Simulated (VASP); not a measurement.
# NaCl in VASP: single point with r2SCAN

Aim: the single point of NaCl with r2SCAN.

Program: VASP 6.6.1. These are calculated values, not measurements. Logs are shortened: lines on timing, memory, paths and dates and some standing lists are left out, and cuts for length are marked.

## 1. The cell of the first run

The cell holds a slab with vacuum, 2 atoms: a = 4.511 Å, b = 4.511 Å, c = 24.600 Å, α = 90.00°, β = 90.00°, γ = 120.00°.

## 2. Single point, r2SCAN

File POSCAR:

```
NaCl
1.0
    4.5107323261      0.0000000000      0.0000000000
   -2.2553661631      3.9064087841      0.0000000000
    0.0000000000      0.0000000000     24.6000000000
Na Cl
1 1
Direct
    0.3333333333      0.6666666667      0.3333281265
    0.6666666667      0.3333333333      0.3333385402
```

File INCAR.step1:

```
PREC = Accurate
ENCUT = 440
ISMEAR = 0
SIGMA = 0.01
LREAL = F
LASPH = T
NELM = 120
LDIPOL = T
IDIPOL = 3
DIPOL = 0.5 0.5 0.333
NBANDS = 14
GGA = PE
ALGO = Normal
EDIFF = 1E-5
LWAVE = T
LCHARG = F
GGA_COMPAT = F
NELMDL = -8
```

File INCAR.step2:

```
PREC = Accurate
ENCUT = 440
EDIFF = 1E-6
ISMEAR = 0
SIGMA = 0.01
LREAL = F
LASPH = T
NELM = 120
ALGO = Normal
ISIF = 2
LWAVE = F
LCHARG = F
LDIPOL = T
IDIPOL = 3
DIPOL = 0.5 0.5 0.333
METAGGA = R2SCAN
LMIXTAU = T
NBANDS = 14
ISTART = 1
GGA_COMPAT = F
```

File KPOINTS:

```
Automatic mesh
0
Gamma
  6 6 1
```

Potentials or basis: VASP PAW PBE potentials, release 64 (Na_pv, Cl).

Command:

```
> cat potpaw_PBE.64/Na_pv/POTCAR potpaw_PBE.64/Cl/POTCAR > POTCAR
> cp INCAR.step1 INCAR
> mpirun -np 1 vasp_std > vasp.out
> cp INCAR.step2 INCAR
> mpirun -np 1 vasp_std > vasp.out
```

OUTCAR:

```text
PREC = Accurate
   ENCUT = 440
   EDIFF = 1E-6
   ISMEAR = 0
   LREAL = F
   LASPH = T
   NELM = 120
   ISIF = 2
   METAGGA = R2SCAN
   ISTART = 1

 ion  position               nearest neighbor table
   1  0.333  0.667  0.333-   2 2.60   2 2.60   2 2.60
   2  0.667  0.333  0.333-   1 2.60   1 2.60   1 2.60

  LATTYP: Found a hexagonal cell.
 ALAT       =     4.5107323261
 C/A-ratio  =     5.4536598986

  Lattice vectors:

 A1 = (   4.5107323261,   0.0000000000,   0.0000000000)
 A2 = (  -2.2553661631,   3.9064087841,   0.0000000000)
 A3 = (   0.0000000000,   0.0000000000,  24.6000000000)

Analysis of symmetry for initial positions (statically):
=====================================================================
 Subroutine PRICEL returns:
 Original cell was already a primitive cell.

 Routine SETGRP: Setting up the symmetry group for a
 hexagonal supercell.

 Subroutine GETGRP returns: Found  6 space group operations
 (whereof  6 operations were pure point group operations)
 out of a pool of 24 trial point group operations.

The static configuration has the point symmetry C_3v.

Analysis of symmetry for dynamics (positions and initial velocities):
=====================================================================
 Subroutine PRICEL returns:
 Original cell was already a primitive cell.

 Routine SETGRP: Setting up the symmetry group for a
 hexagonal supercell.

 Subroutine GETGRP returns: Found  6 space group operations
 (whereof  6 operations were pure point group operations)
 out of a pool of 24 trial point group operations.

The dynamic configuration has the point symmetry C_3v.

 Subroutine INISYM returns: Found  6 space group operations
 (whereof  6 operations are pure point group operations),
 and found     1 'primitive' translations

----------------------------------------------------------------------------------------

                                     Primitive cell

  volume of cell :     433.4708

  direct lattice vectors                    reciprocal lattice vectors
     4.510732326  0.000000000  0.000000000     0.221693492  0.127994797  0.000000000
    -2.255366163  3.906408784  0.000000000     0.000000000  0.255989594  0.000000000
     0.000000000  0.000000000 24.600000000     0.000000000  0.000000000  0.040650407

  length of vectors
     4.510732326  4.510732326 24.600000000     0.255989594  0.255989594  0.040650407

  position of ions in fractional coordinates (direct lattice)
     0.333333333  0.666666667  0.333328126
     0.666666667  0.333333333  0.333338540

  ion indices of the primitive-cell ions
   primitive index   ion index
                 1           1
                 2           2

----------------------------------------------------------------------------------------

 KPOINTS: Automatic mesh

Automatic generation of k-mesh.
 Grid dimensions read from file:
 generate k-points for:    6    6    1

 Generating k-lattice:

  Cartesian coordinates                     Fractional coordinates (reciprocal lattice)
     0.036948915  0.021332466  0.000000000     0.166666667  0.000000000  0.000000000
     0.000000000  0.042664932  0.000000000     0.000000000  0.166666667  0.000000000
     0.000000000  0.000000000  0.040650407     0.000000000  0.000000000  1.000000000

  Length of vectors
     0.042664932  0.042664932  0.040650407

  Shift w.r.t. Gamma in fractional coordinates (k-lattice)
     0.000000000  0.000000000  0.000000000

 Subroutine IBZKPT returns following result:
 ===========================================

 Found      7 irreducible k-points:

 Following reciprocal coordinates:
            Coordinates               Weight
  0.000000  0.000000  0.000000      1.000000
  0.166667  0.000000  0.000000      6.000000
  0.333333  0.000000  0.000000      6.000000
  0.500000  0.000000  0.000000      3.000000
  0.166667  0.166667  0.000000      6.000000
  0.333333  0.166667  0.000000     12.000000
  0.333333  0.333333  0.000000      2.000000
   k-points           NKPTS =      7   k-points in BZ     NKDIM =      7   number of bands    NBANDS=     14
   number of dos      NEDOS =    301   number of ions     NIONS =      2
   total plane-waves  NPLWV = 172032
   dimension x,y,z NGX =    32 NGY =   32 NGZ =  168
   dimension x,y,z NGXF=    64 NGYF=   64 NGZF=  336
   ions per type =               1   1
   NGX,Y,Z   is equivalent  to a cutoff of  11.79, 11.79, 11.35 a.u.
   NGXF,Y,Z  is equivalent  to a cutoff of  23.59, 23.59, 22.71 a.u.
 SYSTEM =  unknown system
   PREC   = accura    normal or accurate (medium, high low for compatibility)
   ISTART =      1    job   : 0-new  1-cont  2-samecut
   ICHARG =      0    charge: 1-file 2-atom 10-const
   ISPIN  =      1    spin polarized calculation?
   LNONCOLLINEAR =      F non collinear calculations
   LSORBIT =      F    spin-orbit coupling
   LASPH  =      T    aspherical Exc in radial PAW
   ENCUT  =  440.0 eV  32.34 Ry    5.69 a.u.   7.71  7.71 42.07*2*pi/ulx,y,z
   NELM   =    120;   NELMIN=  2; NELMDL=  0     # of ELM steps
   EDIFF  = 0.1E-05   stopping-criterion for ELM
   LREAL  =      F    real-space projection
   EDIFFG = 0.1E-04   stopping-criterion for IOM
   NSW    =      0    number of steps for IOM
   IBRION =     -1    ionic relax: 0-MD 1-quasi-New 2-CG
   NFREE  =      0    steps in history (QN), initial steepest desc. (CG)
   ISIF   =      2    stress and relaxation
   ISYM   =      2    0-nonsym 1-usesym 2-fastsym
   POTIM  = 0.5000    time-step for ionic-motion
   TEBEG  =    0.0;   TEEND  =   0.0 temperature during run
   PSTRESS=    0.0 pullay stress
   NELECT =      14.0000    total number of electrons
   NUPDOWN=      -1.0000    fix difference up-down
   EMIN   =  10.00;   EMAX   =-10.00  energy-range for DOS
   EFERMI =   0.00;   METHOD = LEGACY
   ISMEAR =     0;   SIGMA  =   0.01  broadening in eV -4-tet -1-fermi 0-gaus
   EFERMI_NEDOS =   21; number of points for ismear=-14 and -15
   IALGO  =     38    algorithm
   IMIX   =      4    mixing-type and parameters
     AMIX     =   0.40;   BMIX     =  1.00
     AMIX_MAG =   1.60;   BMIX_MAG =  1.00
  volume/ion in A,a.u.               =     216.74      1462.60
  Fermi-wavevector in a.u.,A,eV,Ry     =   0.521352  0.985212  3.698169  0.271808
  Thomas-Fermi vector in A             =   1.539641
   LORBIT       =      0    0 simple, 1 ext, 2 COOP (PROOUT), +10 PAW based schemes
   METAGGA = R2SCAN    functional components
   LHFCALC =     F    Hartree Fock is set to
   AEXX    =    0.0000 exact exchange contribution
   IVDW    =     0    specifies the selected vdW correction
   LEPSILON=     F    determine dielectric tensor
   LRPA    =     F    only Hartree local field effects (RPA)
 non-spin polarized calculation
 Gauss-broadening in eV      SIGMA  =   0.01
  energy-cutoff  :      440.00
  volume of cell :      433.47
 maximum number of plane-waves:      9115
 NGX is ok and might be reduce to    32
   NGX = 15   NGY = 15   NGZ = 85

 number of electron      13.9999995 magnetization

 dipolmoment           0.000000      0.000000      0.000125 electrons x Angstroem

 Free energy of the ion-electron system (eV)
  ---------------------------------------------------
  ext. energy  EPLUGINS =         0.00000000
  ---------------------------------------------------
  free energy    TOTEN  =       -13.25343184 eV

  energy without entropy =      -13.25343184  energy(sigma->0) =      -13.25343184

 E-fermi :  -6.4065     XC(G=0):  -1.1677

 val. band max:       -6.4910627042   @ k =   0.3333   0.3333   0.0000
 cond. band min:      -0.5498191564   @ k =   0.0000   0.0000   0.0000
 fundamental gap:      5.9412435478
 Fermi energy:        -6.4064658358

 k-point     1 :       0.0000    0.0000    0.0000
  band No.  band energies     occupation
      1     -28.2593      2.00000
      2     -28.1845      2.00000
      3     -28.1845      2.00000
      4     -19.0112      2.00000
      5      -6.6689      2.00000
      6      -6.6689      2.00000
      7      -6.6602      2.00000
      8      -0.5498      0.00000
      9       0.6294      0.00000
     10       0.6929      0.00000
     11       1.3019      0.00000
     12       1.3514      0.00000
     13       2.4461      0.00000
     14       2.5523      0.00000

 k-point     2 :       0.1667    0.0000    0.0000
  band No.  band energies     occupation
      1     -28.2592      2.00000
      2     -28.1875      2.00000
      3     -28.1849      2.00000
      4     -18.9879      2.00000
      5      -6.8530      2.00000
      6      -6.6927      2.00000
      7      -6.6237      2.00000
      8      -0.1363      0.00000
      9       0.8611      0.00000
     10       0.9715      0.00000
     11       1.5355      0.00000
     12       1.6524      0.00000
     13       2.7535      0.00000
     14       2.7580      0.00000

 k-point     3 :       0.3333    0.0000    0.0000
  band No.  band energies     occupation
      1     -28.2589      2.00000
      2     -28.1937      2.00000
      3     -28.1858      2.00000
      4     -18.9410      2.00000
      5      -7.1796      2.00000
      6      -6.7392      2.00000
      7      -6.5487      2.00000
      8       0.8566      0.00000
      9       1.4872      0.00000
     10       1.7984      0.00000
     11       2.2293      0.00000
     12       2.4813      0.00000
     13       3.1882      0.00000
     14       3.3153      0.00000

 k-point     4 :       0.5000    0.0000    0.0000
  band No.  band energies     occupation
      1     -28.2588      2.00000
      2     -28.1968      2.00000
      3     -28.1862      2.00000
      4     -18.9173      2.00000
      5      -7.3269      2.00000
      6      -6.7619      2.00000
      7      -6.5100      2.00000
      8       1.7974      0.00000
      9       2.0181      0.00000
     10       2.4282      0.00000
     11       3.1212      0.00000
     12       3.1349      0.00000
     13       3.1810      0.00000
     14       3.4983      0.00000

 k-point     5 :       0.1667    0.1667    0.0000
  band No.  band energies     occupation
      1     -28.2590      2.00000
      2     -28.1918      2.00000
      3     -28.1859      2.00000
      4     -18.9528      2.00000
      5      -7.0684      2.00000
      6      -6.7660      2.00000
      7      -6.5678      2.00000
      8       0.5737      0.00000
      9       1.2968      0.00000
     10       1.5258      0.00000
     11       2.0025      0.00000
     12       2.2347      0.00000
     13       3.1619      0.00000
     14       3.2871      0.00000

 k-point     6 :       0.3333    0.1667    0.0000
  band No.  band energies     occupation
      1     -28.2588      2.00000
      2     -28.1960      2.00000
      3     -28.1870      2.00000
      4     -18.9174      2.00000
      5      -7.2403      2.00000
      6      -6.8640      2.00000
      7      -6.5103      2.00000
      8       1.7060      0.00000
      9       2.0060      0.00000
     10       2.6122      0.00000
     11       2.8333      0.00000
     12       2.9357      0.00000
     13       3.3539      0.00000
     14       3.6122      0.00000

 k-point     7 :       0.3333    0.3333    0.0000
  band No.  band energies     occupation
      1     -28.2587      2.00000
      2     -28.1966      2.00000
      3     -28.1882      2.00000
      4     -18.9057      2.00000
      5      -7.1296      2.00000
      6      -7.0741      2.00000
      7      -6.4911      2.00000
      8       2.6541      0.00000
      9       2.6619      0.00000
     10       2.7488      0.00000
     11       2.9902      0.00000
     12       3.5076      0.00000
     13       3.9655      0.00000
     14       4.0236      0.00000

------------------------ aborting loop because EDIFF is reached ----------------------------------------

 vacuum level on the upper side and lower side of the slab       (xc-potential included)        -0.005        -0.006

  FORCE on cell =-STRESS in cart. coord.  units (eV):
  Direction    XX          YY          ZZ          XY          YZ          ZX
  --------------------------------------------------------------------------------------
  -------------------------------------------------------------------------------------
  Total       -0.0489079     -0.0489079     -0.0469303      0.0000000      0.0000000      0.0000000
  in kB       -0.1807716     -0.1807716     -0.1734619      0.0000000      0.0000000      0.0000000
  external PRESSURE =      -0.1783350 kB  Pullay stress =       0.0000000 kB

 VOLUME and BASIS-vectors are now :
 -----------------------------------------------------------------------------
  energy-cutoff  :      440.00
  volume of cell :      433.47
      direct lattice vectors                 reciprocal lattice vectors
     4.510732326  0.000000000  0.000000000     0.221693492  0.127994797  0.000000000
    -2.255366163  3.906408784  0.000000000     0.000000000  0.255989594  0.000000000
     0.000000000  0.000000000 24.600000000     0.000000000  0.000000000  0.040650407

 POSITION                                       TOTAL-FORCE (eV/Angst)
 -----------------------------------------------------------------------------------
     -0.00000      2.60427      8.19987         0.000000     -0.000000      0.000437
      2.25537      1.30214      8.20013        -0.000000      0.000000     -0.000437
 -----------------------------------------------------------------------------------
    total drift:                               -0.000002      0.000001      0.000448

  FREE ENERGIE OF THE ION-ELECTRON SYSTEM (eV)
  ---------------------------------------------------
  free  energy   TOTEN  =       -13.2534318437 eV

  energy  without entropy=      -13.2534318437  energy(sigma->0) =      -13.25343184

 vacuum level on the upper side and lower side of the slab         0.599         0.598
```

Wall time 3.2 min (1 thread of Intel Xeon 8481C, shared host); peak memory 0.45 GiB.

What came out:

- Free energy: -13.2534 eV
- Band gap on the k mesh: 5.94 eV (least direct gap 6.11 eV)

Caveat: the PAW data sets were made with another functional, which shifts forces and pressure a little.
